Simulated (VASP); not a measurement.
# C2O3 (Pn-3m) in VASP: notebook

C2O3 is run at these levels: PBE; tasks: single point.

All numbers are computed with VASP 6.6.1; they aren't measurements. Logs are shortened: lines on timing, memory, paths and dates and some standing lists are left out, and cuts for length are marked.

### 1 The cell of the first run

The structure is cubic, space group Pn-3m (No. 224). The conventional cell has a = 4.329 Å, b = 4.329 Å, c = 4.329 Å, α = 90.00°, β = 90.00°, γ = 90.00°. C (site symmetry -3m) has 6 O at 1.87 Å within 2.5 Å. O (site symmetry -42m) has 4 C at 1.87 Å and 4 O at 2.16 Å within 2.5 Å.

### 2 Single point, PBE

INCAR reads:

```
PREC = Accurate
ENCUT = 520
EDIFF = 1E-6
ISMEAR = -1
SIGMA = 0.06122561905347299
LREAL = F
LASPH = T
NELM = 100
ALGO = Normal
ISIF = 2
LWAVE = F
LCHARG = T
GGA = PE
LELF = T
LVHAR = T
NBANDS = 37
```

KPOINTS reads:

```
regular mesh
0
Gamma
  13 13 13
```

POSCAR reads:

```
C2O3
1.0
    4.3294321848      0.0000000000      0.0000000000
    0.0000000000      4.3294321848      0.0000000000
    0.0000000000      0.0000000000      4.3294321848
C O
4 6
Direct
    0.2500000000      0.2500000000      0.2500000000
    0.7500000000      0.7500000000      0.2500000000
    0.7500000000      0.2500000000      0.7500000000
    0.2500000000      0.7500000000      0.7500000000
    0.5000000000      0.0000000000      0.0000000000
    0.0000000000      0.5000000000      0.0000000000
    0.0000000000      0.0000000000      0.5000000000
    0.5000000000      0.5000000000      0.0000000000
    0.5000000000      0.0000000000      0.5000000000
    0.0000000000      0.5000000000      0.5000000000
```

Potentials or basis: VASP PAW PBE potentials, release 64 (C, O).

Run with:

```sh
$ cat potpaw_PBE.64/C/POTCAR potpaw_PBE.64/O/POTCAR > POTCAR
$ mpirun -np 1 vasp_std > vasp.out
```

OUTCAR:

```text
PREC = Accurate
   ENCUT = 520
   EDIFF = 1E-6
   ISMEAR = -1
   LREAL = F
   LASPH = T
   NELM = 100
   ISIF = 2
   GGA = PE

 ion  position               nearest neighbor table
   1  0.250  0.250  0.250-   5 1.87   6 1.87   7 1.87   8 1.87   9 1.87  10 1.87
   2  0.750  0.750  0.250-   5 1.87   6 1.87   7 1.87   8 1.87   9 1.87  10 1.87
   3  0.750  0.250  0.750-   5 1.87   6 1.87   7 1.87   8 1.87   9 1.87  10 1.87
   4  0.250  0.750  0.750-   5 1.87   6 1.87   7 1.87   8 1.87   9 1.87  10 1.87
   5  0.500  0.000  0.000-   1 1.87   2 1.87   3 1.87   4 1.87
   6  0.000  0.500  0.000-   1 1.87   2 1.87   3 1.87   4 1.87
   7  0.000  0.000  0.500-   1 1.87   2 1.87   3 1.87   4 1.87
   8  0.500  0.500  0.000-   1 1.87   2 1.87   3 1.87   4 1.87
   9  0.500  0.000  0.500-   1 1.87   2 1.87   3 1.87   4 1.87
  10  0.000  0.500  0.500-   1 1.87   2 1.87   3 1.87   4 1.87

  LATTYP: Found a simple cubic cell.
 ALAT       =     4.3294321848

  Lattice vectors:

 A1 = (   4.3294321848,   0.0000000000,   0.0000000000)
 A2 = (   0.0000000000,   4.3294321848,   0.0000000000)
 A3 = (   0.0000000000,   0.0000000000,   4.3294321848)

Analysis of symmetry for initial positions (statically):
=====================================================================
 Subroutine PRICEL returns:
 Original cell was already a primitive cell.

 Routine SETGRP: Setting up the symmetry group for a
 simple cubic supercell.

 Subroutine GETGRP returns: Found 48 space group operations
 (whereof 24 operations were pure point group operations)
 out of a pool of 48 trial point group operations.

The static configuration has the point symmetry T_d .
 The point group associated with its full space group is O_h .

Analysis of symmetry for dynamics (positions and initial velocities):
=====================================================================
 Subroutine PRICEL returns:
 Original cell was already a primitive cell.

 Routine SETGRP: Setting up the symmetry group for a
 simple cubic supercell.

 Subroutine GETGRP returns: Found 48 space group operations
 (whereof 24 operations were pure point group operations)
 out of a pool of 48 trial point group operations.

The dynamic configuration has the point symmetry T_d .
 The point group associated with its full space group is O_h .

 Subroutine INISYM returns: Found 48 space group operations
 (whereof 24 operations are pure point group operations),
 and found     1 'primitive' translations

----------------------------------------------------------------------------------------

                                     Primitive cell

  volume of cell :      81.1508

  direct lattice vectors                    reciprocal lattice vectors
     4.329432185  0.000000000  0.000000000     0.230977171  0.000000000  0.000000000
     0.000000000  4.329432185  0.000000000     0.000000000  0.230977171  0.000000000
     0.000000000  0.000000000  4.329432185     0.000000000  0.000000000  0.230977171

  length of vectors
     4.329432185  4.329432185  4.329432185     0.230977171  0.230977171  0.230977171

  position of ions in fractional coordinates (direct lattice)
     0.250000000  0.250000000  0.250000000
     0.750000000  0.750000000  0.250000000
     0.750000000  0.250000000  0.750000000
     0.250000000  0.750000000  0.750000000
     0.500000000  0.000000000  0.000000000
     0.000000000  0.500000000  0.000000000
     0.000000000  0.000000000  0.500000000
     0.500000000  0.500000000  0.000000000
     0.500000000  0.000000000  0.500000000
     0.000000000  0.500000000  0.500000000

  ion indices of the primitive-cell ions
   primitive index   ion index
                 1           1
                 2           2
                 3           3
                 4           4
                 5           5
                 6           6
                 7           7
                 8           8
                 9           9
                10          10

----------------------------------------------------------------------------------------

 KPOINTS: regular mesh

Automatic generation of k-mesh.
 Grid dimensions read from file:
 generate k-points for:   13   13   13

 Generating k-lattice:

  Cartesian coordinates                     Fractional coordinates (reciprocal lattice)
     0.017767475  0.000000000  0.000000000     0.076923077  0.000000000  0.000000000
     0.000000000  0.017767475  0.000000000     0.000000000  0.076923077  0.000000000
     0.000000000  0.000000000  0.017767475     0.000000000  0.000000000  0.076923077

  Length of vectors
     0.017767475  0.017767475  0.017767475

  Shift w.r.t. Gamma in fractional coordinates (k-lattice)
     0.000000000  0.000000000  0.000000000

 Subroutine IBZKPT returns following result:
 ===========================================

 Found     84 irreducible k-points:

 Following reciprocal coordinates:
            Coordinates               Weight
  0.000000  0.000000  0.000000      1.000000
  0.076923  0.000000  0.000000      6.000000
  0.153846  0.000000  0.000000      6.000000
  0.230769  0.000000  0.000000      6.000000
  0.307692  0.000000  0.000000      6.000000
  0.384615  0.000000  0.000000      6.000000
[... 16 lines left out ...]
  0.307692  0.307692  0.000000     12.000000
  0.384615  0.307692  0.000000     24.000000
 [... further k-points ...]
   k-points           NKPTS =     84   k-points in BZ     NKDIM =     84   number of bands    NBANDS=     37
   number of dos      NEDOS =    301   number of ions     NIONS =     10
   total plane-waves  NPLWV =  32768
   dimension x,y,z NGX =    32 NGY =   32 NGZ =   32
   dimension x,y,z NGXF=    64 NGYF=   64 NGZF=   64
   ions per type =               4   6
   NGX,Y,Z   is equivalent  to a cutoff of  12.29, 12.29, 12.29 a.u.
   NGXF,Y,Z  is equivalent  to a cutoff of  24.58, 24.58, 24.58 a.u.
 SYSTEM =  unknown system
   PREC   = accura    normal or accurate (medium, high low for compatibility)
   ISTART =      0    job   : 0-new  1-cont  2-samecut
   ICHARG =      2    charge: 1-file 2-atom 10-const
   ISPIN  =      1    spin polarized calculation?
   LNONCOLLINEAR =      F non collinear calculations
   LSORBIT =      F    spin-orbit coupling
   LASPH  =      T    aspherical Exc in radial PAW
   ENCUT  =  520.0 eV  38.22 Ry    6.18 a.u.   8.05  8.05  8.05*2*pi/ulx,y,z
   NELM   =    100;   NELMIN=  2; NELMDL= -5     # of ELM steps
   EDIFF  = 0.1E-05   stopping-criterion for ELM
   LREAL  =      F    real-space projection
   EDIFFG = 0.1E-04   stopping-criterion for IOM
   NSW    =      0    number of steps for IOM
   IBRION =     -1    ionic relax: 0-MD 1-quasi-New 2-CG
   NFREE  =      0    steps in history (QN), initial steepest desc. (CG)
   ISIF   =      2    stress and relaxation
   ISYM   =      2    0-nonsym 1-usesym 2-fastsym
   POTIM  = 0.5000    time-step for ionic-motion
   TEBEG  =    0.0;   TEEND  =   0.0 temperature during run
   PSTRESS=    0.0 pullay stress
   NELECT =      52.0000    total number of electrons
   NUPDOWN=      -1.0000    fix difference up-down
   EMIN   =  10.00;   EMAX   =-10.00  energy-range for DOS
   EFERMI =   0.00;   METHOD = LEGACY
   ISMEAR =    -1;   SIGMA  =   0.06  broadening in eV -4-tet -1-fermi 0-gaus
   EFERMI_NEDOS =   21; number of points for ismear=-14 and -15
   IALGO  =     38    algorithm
   IMIX   =      4    mixing-type and parameters
     AMIX     =   0.40;   BMIX     =  1.00
     AMIX_MAG =   1.60;   BMIX_MAG =  1.00
  volume/ion in A,a.u.               =       8.12        54.76
  Fermi-wavevector in a.u.,A,eV,Ry     =   1.411383  2.667128 27.102847  1.992003
  Thomas-Fermi vector in A             =   2.533240
   LORBIT       =      0    0 simple, 1 ext, 2 COOP (PROOUT), +10 PAW based schemes
   GGA     = PE    functional components
   LHFCALC =     F    Hartree Fock is set to
   AEXX    =    0.0000 exact exchange contribution
   IVDW    =     0    specifies the selected vdW correction
   LEPSILON=     F    determine dielectric tensor
   LRPA    =     F    only Hartree local field effects (RPA)
 non-spin polarized calculation
  energy-cutoff  :      520.00
  volume of cell :       81.15
 maximum number of plane-waves:      2230
   NGX = 17   NGY = 17   NGZ = 17

 number of electron      51.9999961 magnetization

 Free energy of the ion-electron system (eV)
  ---------------------------------------------------
  ext. energy  EPLUGINS =         0.00000000
  ---------------------------------------------------
  free energy    TOTEN  =       -43.22197924 eV

  energy without entropy =      -43.15011024  energy(sigma->0) =      -43.18604474

 E-fermi :   4.8502     XC(G=0): -11.5277

 val. band max:        4.8501674867   @ k =   0.2308   0.1538   0.0000
 cond. band min:       4.8609572744   @ k =   0.3077   0.3077   0.1538
 fundamental gap:      0.0107897876
 Fermi energy:         4.8502342181

 k-point     1 :       0.0000    0.0000    0.0000
  band No.  band energies     occupation
      1     -17.8067      2.00000
      2     -15.4860      2.00000
      3     -15.4860      2.00000
      4     -12.7769      2.00000
      5     -12.7769      2.00000
      6     -12.3520      2.00000
[... 29 lines left out ...]
     36       9.6765      0.00000
     37       9.6765      0.00000

 k-point     2 :       0.0769    0.0000    0.0000
  band No.  band energies     occupation
      1     -17.7796      2.00000
      2     -15.5267      2.00000
      3     -15.4582      2.00000
      4     -12.8372      2.00000
      5     -12.7777      2.00000
      6     -12.3841      2.00000
[... 29 lines left out ...]
     36       9.6646      0.00000
     37       9.6646      0.00000

 k-point     3 :       0.1538    0.0000    0.0000
  band No.  band energies     occupation
      1     -17.6993      2.00000
      2     -15.6450      2.00000
      3     -15.3742      2.00000
      4     -13.0078      2.00000
      5     -12.7799      2.00000
      6     -12.4645      2.00000
[... 29 lines left out ...]
     36       9.6316      0.00000
     37       9.6316      0.00000

 k-point     4 :       0.2308    0.0000    0.0000
  band No.  band energies     occupation
      1     -17.5676      2.00000
      2     -15.8326      2.00000
      3     -15.2359      2.00000
      4     -13.2618      2.00000
      5     -12.7820      2.00000
      6     -12.5610      2.00000
[... 29 lines left out ...]
     36       9.5873      0.00000
     37       9.5873      0.00000
[... 683 lines left out ...]
      1     -16.6986      2.00000
      2     -16.4371      2.00000
      3     -14.7342      2.00000
      4     -14.4349      2.00000
      5     -13.0458      2.00000
      6     -13.0202      2.00000
[... 29 lines left out ...]
     36       9.6867      0.00000
     37       9.8957      0.00000

 k-point    23 :       0.3077    0.3077    0.0000
  band No.  band energies     occupation
      1     -16.9876      2.00000
      2     -15.9664      2.00000
      3     -15.2109      2.00000
      4     -14.0336      2.00000
      5     -13.1169      2.00000
      6     -13.0040      2.00000
[... 29 lines left out ...]
     36       9.5838      0.00000
     37       9.7322      0.00000

 k-point    24 :       0.3846    0.3077    0.0000
  band No.  band energies     occupation
      1     -16.7802      2.00000
      2     -16.0979      2.00000
      3     -15.0955      2.00000
      4     -14.3148      2.00000
      5     -13.1509      2.00000
      6     -13.0832      2.00000
[... 29 lines left out ...]
     36       9.6573      0.00000
     37       9.9061      0.00000

 [... further k-points ...]
[... 5 lines left out ...]
  --------------------------------------------------------------------------------------
  -------------------------------------------------------------------------------------
  Total        3.3520532      3.3520532      3.3520532     -0.0000000      0.0000000     -0.0000000
  in kB       66.1802885     66.1802885     66.1802885     -0.0000000      0.0000000     -0.0000000
  external PRESSURE =      66.1802885 kB  Pullay stress =       0.0000000 kB

 VOLUME and BASIS-vectors are now :
 -----------------------------------------------------------------------------
  energy-cutoff  :      520.00
  volume of cell :       81.15
      direct lattice vectors                 reciprocal lattice vectors
     4.329432185  0.000000000  0.000000000     0.230977171  0.000000000  0.000000000
     0.000000000  4.329432185  0.000000000     0.000000000  0.230977171  0.000000000
     0.000000000  0.000000000  4.329432185     0.000000000  0.000000000  0.230977171

 POSITION                                       TOTAL-FORCE (eV/Angst)
 -----------------------------------------------------------------------------------
      1.08236      1.08236      1.08236         0.000000     -0.000000      0.000000
      3.24707      3.24707      1.08236        -0.000000      0.000000      0.000000
      3.24707      1.08236      3.24707         0.000000      0.000000     -0.000000
      1.08236      3.24707      3.24707        -0.000000      0.000000      0.000000
      2.16472      0.00000      0.00000         0.000000      0.000000      0.000000
      0.00000      2.16472      0.00000        -0.000000     -0.000000     -0.000000
      0.00000      0.00000      2.16472         0.000000     -0.000000      0.000000
      2.16472      2.16472      0.00000         0.000000     -0.000000     -0.000000
      2.16472      0.00000      2.16472         0.000000     -0.000000     -0.000000
      0.00000      2.16472      2.16472         0.000000     -0.000000      0.000000
 -----------------------------------------------------------------------------------
    total drift:                                0.000000      0.000000      0.000000

  FREE ENERGIE OF THE ION-ELECTRON SYSTEM (eV)
  ---------------------------------------------------
  free  energy   TOTEN  =       -43.2219792364 eV

  energy  without entropy=      -43.1501102395  energy(sigma->0) =      -43.18604474
```

Wall time 1.7 min (1 thread of Intel Xeon Platinum 8488C (Sapphire Rapids), shared host); peak memory 0.29 GiB.

Results:

```yaml
Free_energy: -43.2220 eV
Pressure: 6.6 GPa
Band_gap_on_the_k_mesh: zero (bands 26 and 27 overlap by 0.80 eV)
```

Caveat: the cell stands under pressure.

### 3 Single point, PBE

This run uses another cell than the first one, of 8.28 Å³/atom.

INCAR reads:

```
ALGO = Normal ; EDIFF = 1E-6
ENCUT = 520 ; GGA = PE
ISIF = 2 ; ISMEAR = -1
LASPH = True ; LCHARG = False
LREAL = False ; LWAVE = False
NBANDS = 37 ; NELM = 80
PREC = Accurate ; SIGMA = 0.06122561905347299
```

KPOINTS reads:

```
k-points
0
Gamma
  13 13 13
```

POSCAR, as its differences from that of step 2:

```diff
@@ -2,5 +2,5 @@
 1.0
-    4.3294321848      0.0000000000      0.0000000000
-    0.0000000000      4.3294321848      0.0000000000
-    0.0000000000      0.0000000000      4.3294321848
+    4.3592912813      0.0000000000      0.0000000000
+    0.0000000000      4.3592912813      0.0000000000
+    0.0000000000      0.0000000000      4.3592912813
 C O
```

Potentials or basis: VASP PAW PBE potentials, release 64 (C, O).

Run with:

```sh
$ cat potpaw_PBE.64/C/POTCAR potpaw_PBE.64/O/POTCAR > POTCAR
$ mpirun -np 1 vasp_std > vasp.out
```

Wall time 1.8 min (1 thread of Intel Xeon Platinum 8488C (Sapphire Rapids), shared host); peak memory 0.29 GiB.

It converged, with:

```
Free energy            : -43.2767 eV
Pressure               : 3.1 GPa
Band gap on the k mesh : zero (bands 26 and 27 overlap by 0.75 eV)
```

Levels at points of the mesh, in eV from the Fermi level:
```
           k point  band 24  band 25  band 26  band 27  band 28  band 29
(0.00, 0.00, 0.00)    -0.71    -0.71    -0.71    -0.27    -0.27    -0.27
```

Caveat: the cell stands under pressure.

### 4 Single point, PBE

This run uses another cell than the first one, of 8.45 Å³/atom.

INCAR reads:

```
SYSTEM = C2O3
  PREC = Accurate
  ENCUT = 520
  EDIFF = 1E-6
  ISMEAR = -1
  SIGMA = 0.06122561905347299
  LREAL = .False.
  LASPH = .True.
  NELM = 60
  ALGO = Normal
  ISIF = 2
  LWAVE = .False.
  LCHARG = .False.
  GGA = PE
  NBANDS = 37
```

KPOINTS reads:

```
regular mesh
0
Gamma
  13 13 13
  0 0 0
```

POSCAR, as its differences from that of step 3:

```diff
@@ -2,5 +2,5 @@
 1.0
-    4.3592912813      0.0000000000      0.0000000000
-    0.0000000000      4.3592912813      0.0000000000
-    0.0000000000      0.0000000000      4.3592912813
+    4.3887468456      0.0000000000      0.0000000000
+    0.0000000000      4.3887468456      0.0000000000
+    0.0000000000      0.0000000000      4.3887468456
 C O
```

Run with:

```sh
$ cat potpaw_PBE.64/C/POTCAR potpaw_PBE.64/O/POTCAR > POTCAR
$ mpirun -np 1 vasp_std > vasp.out
```

It took 3 min on 1 thread of Intel Xeon Platinum 8488C (Sapphire Rapids), shared host; peak memory 0.31 GiB.

It converged, with:

- Free energy: -43.2961 eV
- Pressure: -0.1 GPa
- Band gap on the k mesh: zero (bands 26 and 27 overlap by 0.70 eV)

Levels at points of the mesh, in eV from the Fermi level:
| k point | band 23 | band 24 | band 25 | band 26 | band 27 | band 28 | band 29 | band 30 |
| --- | --- | --- | --- | --- | --- | --- | --- | --- |
| (0.00, 0.00, 0.00) | -1.34 | -0.69 | -0.69 | -0.69 | -0.23 | -0.23 | -0.23 | 2.32 |

### 5 The runs side by side

```csv
cell,gap on the mesh (eV),pressure (GPa)
"a = 4.329 Å, 10 atoms",none,6.6
"a = 4.359 Å, 10 atoms",none,3.1
"a = 4.389 Å, 10 atoms",none,-0.1
```

Alike in all rows: task single point; level PBE; potentials or basis VASP PAW PBE potentials, release 64 (C, O); no spin polarisation; k mesh 13 × 13 × 13; cutoff (eV) 520; smearing fermi-dirac 0.0612256 eV.

Caveats: the cell stands under pressure (at least some runs).

Absolute energies hang on the potentials; compare differences alone.
